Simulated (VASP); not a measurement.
# NaH (Fm-3m) in VASP: G0W0 quasiparticle levels with PBE

Aim: the G0W0 quasiparticle levels of NaH with PBE.

Program: VASP 6.6.1. These are calculated values, not measurements. Logs are shortened: lines on timing, memory, paths and dates and some standing lists are left out, and cuts for length are marked.

## Step 1: The cell of the first run

Symmetry: Fm-3m, No. 225, cubic system. The conventional cell has a = 4.795 Å, b = 4.795 Å, c = 4.795 Å, α = 90.00°, β = 90.00°, γ = 90.00°. Within 3.2 Å of Na (site symmetry m-3m) lie 6 H at 2.40 Å. Within 3.2 Å of H (site symmetry m-3m) lie 6 Na at 2.40 Å.

## Step 2: G0W0 quasiparticle levels, PBE

Contents of POSCAR:

```
NaH
1.0
    0.0000000000      2.3975126473      2.3975126473
    2.3975126473      0.0000000000      2.3975126473
    2.3975126473      2.3975126473      0.0000000000
Na H
1 1
Direct
    0.0000000000      0.0000000000      0.0000000000
    0.5000000000      0.5000000000      0.5000000000
```

Contents of INCAR.step1:

```
ALGO = Normal ; EDIFF = 1E-8
ENCUT = 500 ; GGA = PE
ISMEAR = 0 ; LASPH = True
LCHARG = False ; LREAL = False
LWAVE = True ; NELM = 100
PREC = Accurate ; SIGMA = 0.01
```

Contents of INCAR.step2:

```
ALGO = Exact ; EDIFF = 1E-8
ENCUT = 500 ; GGA = PE
ISMEAR = 0 ; ISTART = 1
LASPH = True ; LCHARG = False
LOPTICS = True ; LREAL = False
LWAVE = True ; NBANDS = 209
NELM = 1 ; PREC = Accurate
SIGMA = 0.01
```

Contents of INCAR.step3:

```
ALGO = EVGW0 ; EDIFF = 1E-8
ENCUT = 500 ; ENCUTGW = 200
GGA = PE ; ISMEAR = 0
ISTART = 1 ; LASPH = True
LCHARG = False ; LREAL = False
LWAVE = False ; NBANDS = 209
NBANDSGW = 13 ; NELMGW = 1
NOMEGA = 96 ; OMEGAMAX = 20
PREC = Accurate ; PRECFOCK = Fast
SIGMA = 0.01
```

Contents of KPOINTS:

```
k-points
0
Gamma
  6 6 6
```

Potentials or basis: VASP PAW PBE potentials, release 64 (Na_sv_GW, H_GW).

Command:

```sh
cat potpaw_PBE.64/Na_sv_GW/POTCAR potpaw_PBE.64/H_GW/POTCAR > POTCAR
cp INCAR.step1 INCAR
mpirun -np 1 vasp_std > vasp.out
cp INCAR.step2 INCAR
mpirun -np 1 vasp_std > vasp.out
cp INCAR.step3 INCAR
mpirun -np 1 vasp_std > vasp.out
```

OUTCAR:

```text
EDIFF = 1E-8
   ENCUT = 500
   ENCUTGW = 200
   GGA = PE
   ISMEAR = 0
   ISTART = 1
   LASPH = True
   LREAL = False
   NELMGW = 1
   PREC = Accurate
   PRECFOCK = Fast

 ion  position               nearest neighbor table
   1  0.000  0.000  0.000-
   2  0.500  0.500  0.500-

  LATTYP: Found a face centered cubic cell.
 ALAT       =     4.7950252946

  Lattice vectors:

 A1 = (   0.0000000000,   2.3975126473,   2.3975126473)
 A2 = (   2.3975126473,   0.0000000000,   2.3975126473)
 A3 = (   2.3975126473,   2.3975126473,   0.0000000000)

Analysis of symmetry for initial positions (statically):
=====================================================================
 Subroutine PRICEL returns:
 Original cell was already a primitive cell.

 Routine SETGRP: Setting up the symmetry group for a
 face centered cubic supercell.

 Subroutine GETGRP returns: Found 48 space group operations
 (whereof 48 operations were pure point group operations)
 out of a pool of 48 trial point group operations.

The static configuration has the point symmetry O_h .

Analysis of symmetry for dynamics (positions and initial velocities):
=====================================================================
 Subroutine PRICEL returns:
 Original cell was already a primitive cell.

 Routine SETGRP: Setting up the symmetry group for a
 face centered cubic supercell.

 Subroutine GETGRP returns: Found 48 space group operations
 (whereof 48 operations were pure point group operations)
 out of a pool of 48 trial point group operations.

The dynamic configuration has the point symmetry O_h .

 Subroutine INISYM returns: Found 48 space group operations
 (whereof 48 operations are pure point group operations),
 and found     1 'primitive' translations

----------------------------------------------------------------------------------------

                                     Primitive cell

  volume of cell :      27.5621

[... 80 lines left out ...]
   LREAL  =      F    real-space projection
   EDIFFG = 0.1E-06   stopping-criterion for IOM
   NSW    =      0    number of steps for IOM
   IBRION =     -1    ionic relax: 0-MD 1-quasi-New 2-CG
   NFREE  =      0    steps in history (QN), initial steepest desc. (CG)
   ISIF   =      0    stress and relaxation
   ISYM   =      3    0-nonsym 1-usesym 2-fastsym
   POTIM  = 0.5000    time-step for ionic-motion
   TEBEG  =    0.0;   TEEND  =   0.0 temperature during run
   PSTRESS=    0.0 pullay stress
   NELECT =      10.0000    total number of electrons
   NUPDOWN=      -1.0000    fix difference up-down
   EMIN   =  10.00;   EMAX   =-10.00  energy-range for DOS
   EFERMI =   0.00;   METHOD = LEGACY
   ISMEAR =     0;   SIGMA  =   0.01  broadening in eV -4-tet -1-fermi 0-gaus
   EFERMI_NEDOS =   21; number of points for ismear=-14 and -15
   IALGO  =     38    algorithm
   IMIX   =      4    mixing-type and parameters
     AMIX     =   0.40;   BMIX     =  1.00
     AMIX_MAG =   1.60;   BMIX_MAG =  1.00
  volume/ion in A,a.u.               =      13.78        93.00
  Fermi-wavevector in a.u.,A,eV,Ry     =   1.167626  2.206494 18.549524  1.363352
  Thomas-Fermi vector in A             =   2.304124
   LORBIT       =      0    0 simple, 1 ext, 2 COOP (PROOUT), +10 PAW based schemes
   GGA     = PE    functional components
   LHFCALC =     T    Hartree Fock is set to
   PRECFOCK=fast      Normal, Fast or Accurate (Low or Medium for compatibility)
   ENCUT4O =  -1.0   cutoff for four orbital integrals eV
   NKREDX  =     1    reduce k-point grid by
   NKREDY  =     1    reduce k-point grid by
   NKREDZ  =     1    reduce k-point grid by
   AEXX    =    1.0000 exact exchange contribution
   HFSCREEN=    0.0000 screening length (either q_TF or 0.3 A-1)
   HFSCREENC=   0.0000 screening length for correlation (either q_TF or 0.3 A-1)
   ENCUTFOCK=  -1.0 apply spherical cutoff to Coloumb kernel
   IVDW    =     0    specifies the selected vdW correction
   LEPSILON=     F    determine dielectric tensor
   LRPA    =     F    only Hartree local field effects (RPA)
   LRPAFORCE           =     F    calculate RPA forces
   ENCUTGW             = 200.0    cutoff for response function in eV
   ENCUTGWSOFT         = 160.0    soft cutoff for Coulomb kernel in GW response function in eV
   ENCUTLF             =  -1.0    cutoff for local field effects
   NELMGW              =     1    number of iterations in solving QP/BSE equation
   NELMHF              =     1    number of iterations in the inner HF iteration
   NKREDLFX            =     1    NKREDLFY  =   1   NKREDLFZ  =   1
 non-spin polarized calculation
 Gauss-broadening in eV      SIGMA  =   0.01
  energy-cutoff  :      500.00
  volume of cell :       27.56
 maximum number of plane-waves:       725
 NGX is ok and might be reduce to    28
   NGX = 13   NGY = 13   NGZ = 13
 maximum number of plane-waves:       190

 QP shifts <psi_nk| G(iteration)W_0 |psi_nk>: iteration 1
 for sc-GW calculations column KS-energies equals QP-energies in previous step
 and V_xc(KS)=  KS-energies - (<T + V_ion + V_H > + <T+V_H+V_ion>^1  + <V_x>^1)

 k-point   1 :       0.0000    0.0000    0.0000
  band No.  KS-energies  QP-energies   sigma(KS)   V_xc(KS)     V^pw_x(r,r')   Z            occupation Imag(sigma)

      1     -51.2685     -59.0077     -39.9849     -29.2635     -49.1299       0.7218       2.0000       0.3639
      2     -23.1699     -28.0639     -34.9435     -28.3907     -41.4277       0.7468       2.0000       0.0905
      3     -23.1699     -28.0639     -34.9435     -28.3907     -41.4277       0.7468       2.0000       0.0905
      4     -23.1699     -28.0639     -34.9435     -28.3907     -41.4277       0.7468       2.0000       0.0905
      5      -4.7813      -6.3630     -11.2669      -8.9103     -13.9485       0.6711       2.0000       0.1596
      6       9.5326      10.2202      -9.7926     -10.8030      -4.9619       0.6804       0.0000      -0.2745
      7      14.6682      15.1286      -5.8706      -6.4634      -1.2546       0.7767       0.0000      -0.7543
      8      14.6682      15.1286      -5.8706      -6.4634      -1.2546       0.7767       0.0000      -0.7543
      9      14.6682      15.1286      -5.8706      -6.4634      -1.2546       0.7767       0.0000      -0.7543
     10      15.5868      16.7741      -7.3843      -8.7693      -2.8619       0.8573       0.0000      -0.9512
     11      15.5868      16.7741      -7.3843      -8.7693      -2.8619       0.8573       0.0000      -0.9512
     12      15.5868      16.7741      -7.3843      -8.7693      -2.8619       0.8573       0.0000      -0.9512
     13      16.5140      16.7308      -5.1448      -5.4083      -0.5889       0.8227       0.0000      -1.3135
[... 242 lines left out ...]
      1     -51.2585     -59.0955     -40.0035     -29.2833     -49.1495       0.7310       2.0000       0.3642
      2     -23.2458     -28.0815     -34.7310     -28.1950     -41.2015       0.7398       2.0000       0.0942
      3     -23.2178     -28.0655     -34.8105     -28.2699     -41.2876       0.7412       2.0000       0.0923
      4     -23.2055     -28.0606     -34.8485     -28.3005     -41.3264       0.7415       2.0000       0.0922
      5      -1.1538      -2.7948     -12.7920     -10.5876     -14.2415       0.7444       2.0000       0.0538
      6       4.1953       4.8424      -6.6849      -7.4999      -3.4909       0.7940       0.0000      -0.0623
      7       6.0925       6.7293      -6.4083      -7.2280      -2.8213       0.7769       0.0000      -0.0867
      8       7.7633       8.6240      -7.0660      -8.1982      -3.1803       0.7602       0.0000      -0.1158
      9      14.0435      14.5754      -6.3212      -6.9854      -1.7355       0.8007       0.0000      -0.7540
     10      14.2341      15.1305      -8.1670      -9.3028      -3.3255       0.7892       0.0000      -0.7853
     11      19.9758      21.1815      -7.4614      -8.9117      -2.5266       0.8313       0.0000      -1.3032
     12      20.1065      20.8759      -5.9705      -6.8698      -1.3350       0.8557       0.0000      -1.3311
     13      24.0350      25.2684      -7.4851      -8.9888      -2.3632       0.8202       0.0000      -1.5361
```

OUTCAR.step1:

```text
EDIFF = 1E-8
   ENCUT = 500
   GGA = PE
   ISMEAR = 0
   LASPH = True
[... 402 lines left out ...]
 -----------------------------------------------------------------------------------
      0.00000      0.00000      0.00000        -0.000000      0.000000     -0.000000
      2.39751      2.39751      2.39751         0.000000      0.000000      0.000000
 -----------------------------------------------------------------------------------
    total drift:                               -0.000000     -0.000000     -0.000000

  FREE ENERGIE OF THE ION-ELECTRON SYSTEM (eV)
  ---------------------------------------------------
  free  energy   TOTEN  =        -7.1647724349 eV

  energy  without entropy=       -7.1647724349  energy(sigma->0) =       -7.16477243
```

OUTCAR.step2:

```text
EDIFF = 1E-8
   ENCUT = 500
   GGA = PE
   ISMEAR = 0
[... 865 lines left out ...]
  --------------------------------------------------------------------------------------------------------------
     0.00000     3.18728     3.18728     3.18728     0.00000    -0.00000    -0.00000
     3.28245     4.20516     4.20516     4.20516     0.00000     0.00000    -0.00000
     6.56489    -1.62927    -1.62927    -1.62927    -0.00000    -0.00000    -0.00000
     9.84734     0.12714     0.12714     0.12714     0.00000     0.00000    -0.00000
    13.12978     0.34643     0.34643     0.34643    -0.00000     0.00000    -0.00000
    16.41223     0.68731     0.68731     0.68731     0.00000     0.00000    -0.00000
[... 92 lines left out ...]
   321.67969     0.99517     0.99517     0.99517    -0.00000     0.00000     0.00000
   324.96213     0.99528     0.99528     0.99528    -0.00000     0.00000    -0.00000
```

It took 6.3 min on 1 thread of Intel Xeon 6975P-C (Granite Rapids), shared host; peak memory 0.93 GiB.

What came out:

| Quantity | Value |
| --- | --- |
| Quasiparticle gap | 6.18 eV |
| Least direct quasiparticle gap | 7.04 eV |
| Band gap of the starting levels on the mesh | 3.85 eV |
| Least direct gap of the starting levels on the mesh | 4.68 eV |

Caveat: the k points lie up to 0.38 Å⁻¹ apart; bands, screening cutoff and mesh are small and nothing is extrapolated, so the quasiparticle values aren't converged.
